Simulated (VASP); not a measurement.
# MgH16Cl2O8 in VASP: a series of runs

Runs on MgH16Cl2O8. Level: PBE+D3(BJ). Tasks: single point.

All numbers are computed with VASP 6.6.1; they aren't measurements. Logs are shortened: lines on timing, memory, paths and dates and some standing lists are left out, and cuts for length are marked.

### Step 1. The cell of the first run

The cell holds a disordered packing, 27 atoms: a = 6.931 Å, b = 6.931 Å, c = 6.931 Å, α = 90.00°, β = 90.00°, γ = 90.00°.

### Step 2. Single point, PBE+D3(BJ)

File INCAR:

```
  PREC = Accurate
  ENCUT = 520
  EDIFF = 1E-6
  ISMEAR = -1
  SIGMA = 0.05
  LREAL = F
  LASPH = T
  NELM = 120
  ALGO = Normal
  ISIF = 2
  LWAVE = F
  LCHARG = T
  GGA = PE
  IVDW = 12
  LELF = T
  LVHAR = T
  NBANDS = 59
  GGA_COMPAT = F
```

File KPOINTS:

```
regular mesh
0
Gamma
  1 1 1
```

File POSCAR:

```
MgH16Cl2O8
1.0
    6.9311600000      0.0000000000      0.0000000000
    0.0000000000      6.9311600000      0.0000000000
    0.0000000000      0.0000000000      6.9311600000
O H Mg Cl
8 16 1 2
Direct
    0.2828098038      0.2585570092      0.6231424466
    0.9261076068      0.0803040184      1.0540227033
    0.5385390036      0.8813531934      0.5323351358
    0.3460315445      0.8625540314      0.1930701354
    0.5896848435      0.5396499287      0.1590210008
    0.9695635363      0.6379307360      0.0711280651
    0.7940950721      0.2482412756      0.3539955794
    0.1037055846      0.5396932115      0.4105950519
    0.3933684982      0.3456997097      0.5951673313
    0.3195136168      0.1223604707      0.6178763728
    0.8314481270      0.1288384628      0.9529573693
    0.9361347884     -0.0586337640      1.0169437728
    0.5340953030      0.7735501705      0.6201847887
    0.6841279093      0.9019125226      0.5190184616
    0.2163274257      0.9002677762      0.2065743685
    0.3938157538      0.8730573237      0.3255010705
    0.5831779962      0.4627796790      0.0407146856
    0.5058027805      0.6600771011      0.1397745832
    0.8268168676      0.6227673290      0.1101402940
    0.9523658378      0.5809272907     -0.0557482442
    0.7225918894      0.3475175872      0.2884077124
    0.8256193768      0.1536106510      0.2452259074
    0.0847910018      0.6669302108      0.4808863163
    0.0629331887      0.5809272907      0.2767934949
    1.0032952637      0.2976702312      0.5529810306
    0.7449979513      0.4017509335      0.7693228839
    0.0240363806      0.9270454008      0.5736702082
```

Potentials or basis: VASP PAW PBE potentials, release 64 (O, H, Mg, Cl).

Started as:

```console
cat potpaw_PBE.64/O/POTCAR potpaw_PBE.64/H/POTCAR potpaw_PBE.64/Mg/POTCAR potpaw_PBE.64/Cl/POTCAR > POTCAR
mpirun -np 1 vasp_gam > vasp.out
```

OUTCAR:

```text
PREC = Accurate
   ENCUT = 520
   EDIFF = 1E-6
   ISMEAR = -1
   LREAL = F
   LASPH = T
   NELM = 120
   ISIF = 2
   GGA = PE
   IVDW = 12
 IVDW          = 12

 ion  position               nearest neighbor table
   1  0.283  0.259  0.623-  10 0.98   9 0.99  25 2.02
   2  0.926  0.080  0.054-  12 1.00  11 1.02
   3  0.539  0.881  0.532-  13 0.96  14 1.02
   4  0.346  0.863  0.193-  15 0.94  16 0.98
   5  0.590  0.540  0.159-  17 0.98  18 1.03
   6  0.970  0.638  0.071-  20 0.97  19 1.03
   7  0.794  0.248  0.354-  21 0.96  22 1.02  25 2.03
   8  0.104  0.540  0.411-  24 1.01  23 1.02  25 2.07
   9  0.393  0.346  0.595-   1 0.99
  10  0.320  0.122  0.618-   1 0.98
  11  0.831  0.129  0.953-   2 1.02
  12  0.936  0.941  0.017-   2 1.00
  13  0.534  0.774  0.620-   3 0.96
  14  0.684  0.902  0.519-   3 1.02
[... 8 lines left out ...]
  23  0.085  0.667  0.481-   8 1.02
  24  0.063  0.581  0.277-   8 1.01
  25  0.003  0.298  0.553-   1 2.02   7 2.03   8 2.07  26 2.44  27 2.58
  26  0.745  0.402  0.769-  25 2.44
  27  0.024  0.927  0.574-  25 2.58

  LATTYP: Found a simple cubic cell.
 ALAT       =     6.9311600000

  Lattice vectors:

 A1 = (   6.9311600000,   0.0000000000,   0.0000000000)
 A2 = (   0.0000000000,   6.9311600000,   0.0000000000)
 A3 = (   0.0000000000,   0.0000000000,   6.9311600000)

Analysis of symmetry for initial positions (statically):
=====================================================================
 Subroutine PRICEL returns:
 Original cell was already a primitive cell.

 Routine SETGRP: Setting up the symmetry group for a
 simple cubic supercell.

 Subroutine GETGRP returns: Found  1 space group operations
 (whereof  1 operations were pure point group operations)
 out of a pool of 48 trial point group operations.

The static configuration has the point symmetry C_1 .

Analysis of symmetry for dynamics (positions and initial velocities):
=====================================================================
 Subroutine PRICEL returns:
 Original cell was already a primitive cell.

 Routine SETGRP: Setting up the symmetry group for a
 simple cubic supercell.

 Subroutine GETGRP returns: Found  1 space group operations
 (whereof  1 operations were pure point group operations)
 out of a pool of 48 trial point group operations.

[... 127 lines left out ...]
   LREAL  =      F    real-space projection
   EDIFFG = 0.1E-04   stopping-criterion for IOM
   NSW    =      0    number of steps for IOM
   IBRION =     -1    ionic relax: 0-MD 1-quasi-New 2-CG
   NFREE  =      0    steps in history (QN), initial steepest desc. (CG)
   ISIF   =      2    stress and relaxation
   ISYM   =      2    0-nonsym 1-usesym 2-fastsym
   POTIM  = 0.5000    time-step for ionic-motion
   TEBEG  =    0.0;   TEEND  =   0.0 temperature during run
   PSTRESS=    0.0 pullay stress
   NELECT =      80.0000    total number of electrons
   NUPDOWN=      -1.0000    fix difference up-down
   EMIN   =  10.00;   EMAX   =-10.00  energy-range for DOS
   EFERMI =   0.00;   METHOD = LEGACY
   ISMEAR =    -1;   SIGMA  =   0.05  broadening in eV -4-tet -1-fermi 0-gaus
   EFERMI_NEDOS =   21; number of points for ismear=-14 and -15
   IALGO  =     38    algorithm
   IMIX   =      4    mixing-type and parameters
     AMIX     =   0.40;   BMIX     =  1.00
     AMIX_MAG =   1.60;   BMIX_MAG =  1.00
  volume/ion in A,a.u.               =      12.33        83.22
  Fermi-wavevector in a.u.,A,eV,Ry     =   1.017729  1.923229 14.092543  1.035773
  Thomas-Fermi vector in A             =   2.151147
   LORBIT       =      0    0 simple, 1 ext, 2 COOP (PROOUT), +10 PAW based schemes
   GGA     = PE    functional components
   LHFCALC =     F    Hartree Fock is set to
   AEXX    =    0.0000 exact exchange contribution
   IVDW    =    12    specifies the selected vdW correction
   LEPSILON=     F    determine dielectric tensor
   LRPA    =     F    only Hartree local field effects (RPA)
 non-spin polarized calculation
  energy-cutoff  :      520.00
  volume of cell :      332.98
 maximum number of plane-waves:      4523
 NGX is ok and might be reduce to    50

 number of electron      80.0000006 magnetization

 Free energy of the ion-electron system (eV)
  ---------------------------------------------------
  ext. energy  EPLUGINS =         0.00000000
  ---------------------------------------------------
  free energy    TOTEN  =      -127.55036414 eV

  energy without entropy =     -127.55036414  energy(sigma->0) =     -127.55036414

 E-fermi :  -1.8193     XC(G=0):  -6.8164

 val. band max:       -3.0790238633   @ k =   0.0000   0.0000   0.0000
 cond. band min:       1.5192372194   @ k =   0.0000   0.0000   0.0000
 fundamental gap:      4.5982610827
 Fermi energy:        -1.8193474624

 k-point     1 :       0.0000    0.0000    0.0000
  band No.  band energies     occupation
      1     -22.4308      2.00000
      2     -22.0680      2.00000
      3     -21.8093      2.00000
      4     -21.7668      2.00000
      5     -21.5555      2.00000
      6     -21.3686      2.00000
[... 44 lines left out ...]
     51       6.5614      0.00000
     52       6.6671      0.00000
 [bands above 52 left out]

------------------------ aborting loop because EDIFF is reached ----------------------------------------

 Edisp (eV)   -1.27288

 E8    (eV) :    -0.3260

  FORCE on cell =-STRESS in cart. coord.  units (eV):
  Direction    XX          YY          ZZ          XY          YZ          ZX
  --------------------------------------------------------------------------------------
  -------------------------------------------------------------------------------------
  Total      -3.34405    -2.70426     2.25552    -0.16042     1.20554     0.55276
  in kB     -16.09037   -13.01190    10.85275    -0.77189     5.80060     2.65970
  external pressure =       -6.08 kB  Pullay stress =        0.00 kB

 VOLUME and BASIS-vectors are now :
 -----------------------------------------------------------------------------
  energy-cutoff  :      520.00
  volume of cell :      332.98
      direct lattice vectors                 reciprocal lattice vectors
     6.931160000  0.000000000  0.000000000     0.144275994  0.000000000  0.000000000
     0.000000000  6.931160000  0.000000000     0.000000000  0.144275994  0.000000000
     0.000000000  0.000000000  6.931160000     0.000000000  0.000000000  0.144275994

 POSITION                                       TOTAL-FORCE (eV/Angst)
 -----------------------------------------------------------------------------------
      1.96020      1.79210      4.31910         0.386928      0.672966     -0.015099
      6.41900      0.55660      0.37444        -1.216059     -0.699960     -1.595674
      3.73270      6.10880      3.68970         1.943743      0.477715     -0.160233
      2.39840      5.97850      1.33820         1.622536     -0.364683     -0.325357
      4.08720      3.74040      1.10220        -0.353608      1.134472     -0.083389
      6.72020      4.42160      0.49300        -1.751755      0.651506      0.481488
[... 19 lines left out ...]
      5.16370      2.78460      5.33230         0.231966     -0.095669     -0.207858
      0.16660      6.42550      3.97620        -0.371802      0.449357      0.267129
 -----------------------------------------------------------------------------------
    total drift:                               -0.000634     -0.000568     -0.001358

  FREE ENERGIE OF THE ION-ELECTRON SYSTEM (eV)
  ---------------------------------------------------
  free  energy   TOTEN  =      -128.8232411959 eV

  energy  without entropy=     -128.8232411959  energy(sigma->0) =     -128.82324120
```

OSZICAR:

```text
N       E                     dE             d eps       ncg     rms          rms(c)
DAV:   1     0.662602322769E+03    0.66260E+03   -0.42453E+04   118   0.124E+03
DAV:   2    -0.684683304862E+02   -0.73107E+03   -0.69843E+03   145   0.294E+02
DAV:   3    -0.138547020114E+03   -0.70079E+02   -0.69648E+02   140   0.988E+01
DAV:   4    -0.139741684955E+03   -0.11947E+01   -0.11906E+01   148   0.142E+01
DAV:   5    -0.139764296108E+03   -0.22611E-01   -0.22566E-01   156   0.189E+00    0.212E+01
DAV:   6    -0.127849667238E+03    0.11915E+02   -0.41023E+01   140   0.248E+01    0.835E+00
DAV:   7    -0.127651084246E+03    0.19858E+00   -0.14958E+00   140   0.473E+00    0.532E+00
DAV:   8    -0.127548960546E+03    0.10212E+00   -0.41604E-01   148   0.315E+00    0.740E-01
DAV:   9    -0.127545085328E+03    0.38752E-02   -0.49624E-02   148   0.107E+00    0.359E-01
DAV:  10    -0.127549912569E+03   -0.48272E-02   -0.13441E-02   140   0.484E-01    0.211E-01
DAV:  11    -0.127550072104E+03   -0.15953E-03   -0.73625E-04   156   0.169E-01    0.132E-01
DAV:  12    -0.127550413115E+03   -0.34101E-03   -0.14808E-03   132   0.223E-01    0.406E-02
DAV:  13    -0.127550381519E+03    0.31596E-04   -0.20497E-04   148   0.757E-02    0.243E-02
DAV:  14    -0.127550370885E+03    0.10634E-04   -0.10755E-04   132   0.493E-02    0.139E-02
DAV:  15    -0.127550365804E+03    0.50816E-05   -0.15228E-05   180   0.249E-02    0.550E-03
DAV:  16    -0.127550364158E+03    0.16457E-05   -0.59634E-06   124   0.120E-02    0.242E-03
DAV:  17    -0.127550364135E+03    0.22870E-07   -0.44863E-07   108   0.466E-03
   1 F= -.12882324E+03 E0= -.12882324E+03  d E =-.405678E-10
```

stdout:

```text
POSCAR found type information on POSCAR O H MgCl
 POSCAR found :  4 types and      27 ions
 scaLAPACK will be used
 -----------------------------------------------------------------------------
|                                                                             |
|                                                                             |
|     You have a (more or less) 'large supercell' and for larger cells it     |
|     might be more efficient to use real-space projection operators.         |
|     Therefore, try LREAL= Auto in the INCAR file.                           |
|     Mind: For very accurate calculation, you might also keep the            |
|     reciprocal projection scheme (i.e. LREAL=.FALSE.).                      |
|                                                                             |
 -----------------------------------------------------------------------------

 LDA part: xc-table for (Slater+PW92), standard interpolation
 POSCAR, INCAR and KPOINTS ok, starting setup
 FFT: planning ... GRIDC
 FFT: planning ... GRID_SOFT
 FFT: planning ... GRID
 WAVECAR not read
 entering main loop
```

It took 63 s on 1 thread of Intel Xeon 8481C, shared host; peak memory 0.37 GiB.

Results:

| Quantity | Value |
| --- | --- |
| Free energy | -128.8232 eV |
| Pressure | -0.6 GPa |
| Largest force | 2.125 eV/Å |
| Dispersion energy per atom | -0.047 eV |

Forces in eV/Å, atoms in the order of the input:
```
O    0.387  0.673 -0.015
O   -1.216 -0.700 -1.596
O    1.944  0.478 -0.160
O    1.623 -0.365 -0.325
O   -0.354  1.134 -0.083
O   -1.752  0.652  0.481
O    0.460 -1.277 -0.142
O   -0.396  0.877  0.454
H   -0.573 -0.932  0.140
H    0.506  0.073  0.039
H    1.062 -0.067  0.846
H    0.139  0.455  0.442
H   -0.162 -0.433  0.283
H   -1.655  0.007  0.092
H   -1.746  0.333 -0.252
H    0.554 -0.008  0.336
H   -0.168  0.241 -0.200
H    0.247 -1.166  0.349
H    0.958  0.161  0.153
H    0.465 -0.349 -0.568
H   -0.602  0.996 -0.007
H    0.272  0.320  0.431
H    0.224 -0.715 -0.225
H    0.259 -0.696  0.034
Mg  -0.337 -0.046 -0.566
Cl   0.232 -0.096 -0.208
Cl  -0.372  0.449  0.267
```

Caveat: the k points lie up to 0.91 Å⁻¹ apart, too coarse for converged energies, forces and pressures; the atoms stand as in a frame of molecular dynamics.

### Step 3. Single point, PBE+D3(BJ)

This run uses another cell than the first one, of 12.47 Å³/atom.

File INCAR:

```
PREC     = Accurate       # precision mode
ENCUT    = 520            # plane-wave cutoff, eV
EDIFF    = 1E-6           # SCF threshold, eV
ISMEAR   = -1             # smearing method
SIGMA    = 0.05           # smearing width, eV
LREAL    = False          # projectors in reciprocal space
LASPH    = True           # aspherical terms in the spheres
NELM     = 120            # most SCF steps
ALGO     = Normal         # electronic algorithm
ISIF     = 2              # what is computed and relaxed
LWAVE    = False          # write WAVECAR
LCHARG   = True           # write CHGCAR
GGA      = PE             # functional
IVDW     = 12             # dispersion correction
LELF     = True           # ELF
LVHAR    = True         
NBANDS   = 59             # bands
GGA_COMPAT= False
```

File KPOINTS:

```
Automatic mesh
0
Gamma
  1 1 1
```

File POSCAR:

```
MgH16Cl2O8
1.0
    6.9561890000      0.0000000000      0.0000000000
    0.0000000000      6.9561890000      0.0000000000
    0.0000000000      0.0000000000      6.9561890000
O H Mg Cl
8 16 1 2
Direct
    0.3029819920      0.2671434028      0.6790499798
    0.8790876729      0.0831921042      1.0131553355
    0.5490506368      0.8957490948      0.5982011127
    0.3193702759      0.8966403874      0.1777841286
    0.4692511949      0.5275733595      0.1718038426
    0.9031238225      0.6535906371      0.1324288342
    0.7846106539      0.2361494203      0.3685926302
    0.1023261444      0.5092156064      0.4023036177
    0.3898686479      0.3754210819      0.6723509094
    0.3854265604      0.1580463096      0.6355203977
    0.8090780742      0.1829306248      0.9325221037
    0.8151158630     -0.0358529649      0.9756922936
    0.6842396030      0.9419238034      0.5992792893
    0.5076630322      0.9085722081      0.4681011399
    0.3136631279      0.9948982122      0.0823583143
    0.2077718130      0.9158463061      0.2689978665
    0.4489527240      0.4429149352      0.0620598434
    0.3948138844      0.6468340639      0.1513759905
    0.7614945482      0.6517361734      0.1437856274
    0.9313289216      0.6111823586      0.0022713586
    0.7023529694      0.3407756747      0.3394531115
    0.8100556210      0.1625458998      0.2491737933
    0.1005723105      0.6275562668      0.4741533043
    0.0271988010      0.5433291131      0.2832441729
    1.0223845269      0.2899144920      0.5566553755
    0.7680929888      0.4195400671      0.7717300378
    0.0681407593      0.9500316912      0.5691047210
```

Potentials or basis: VASP PAW PBE potentials, release 64 (O, H, Mg, Cl).

Started as:

```console
cat potpaw_PBE.64/O/POTCAR potpaw_PBE.64/H/POTCAR potpaw_PBE.64/Mg/POTCAR potpaw_PBE.64/Cl/POTCAR > POTCAR
mpirun -np 1 vasp_gam > vasp.out
```

Wall time 69 s (1 thread of Intel Xeon 8481C, shared host); peak memory 0.38 GiB.

The run converged. Its results:

```
Free energy                : -128.5642 eV
Pressure                   : 0.0 GPa
Largest force              : 1.779 eV/Å
Dispersion energy per atom : -0.046 eV
```

Forces on the atoms (eV/Å):
```
O    0.244 -0.269 -0.219
O   -0.960  0.448 -0.171
O    1.076  0.564  1.235
O   -0.515 -0.699  1.553
O    0.549 -0.172 -0.030
O   -0.383  0.441  0.169
O    1.125 -1.147  0.607
O    0.155 -0.491 -0.153
H    0.391  0.524  0.005
H   -0.480 -0.015  0.383
H    0.714 -0.325  0.409
H    0.325 -0.127  0.191
H   -0.816 -0.384 -0.226
H   -0.257 -0.005 -1.158
H   -0.320  0.604 -0.679
H    0.770  0.009 -0.733
H   -0.010  0.317  0.010
H    0.043 -0.035 -0.002
H    0.269 -0.372 -0.077
H   -0.300 -0.212 -0.377
H   -0.991  1.099 -0.453
H    0.037  0.015 -0.440
H    0.126  0.981  0.390
H   -0.227  0.221 -0.026
Mg  -0.520 -0.732  0.283
Cl   0.317  0.096 -0.230
Cl  -0.362 -0.333 -0.259
```

Stress tensor (GPa, compression positive):
```
-1.74  0.57  0.58
 0.57  0.93 -0.48
 0.58 -0.48  0.72
```

Levels at points of the mesh, in eV from the Fermi level:
```csv
k point,band 36,band 37,band 38,band 39,band 40,band 41,band 42,band 43,band 44,band 45
"(0.00, 0.00, 0.00)",-1.76,-1.65,-1.58,-1.43,-1.19,2.97,5.42,5.87,6.29,6.49
```

Caveat: the k points lie up to 0.90 Å⁻¹ apart, too coarse for converged energies, forces and pressures.
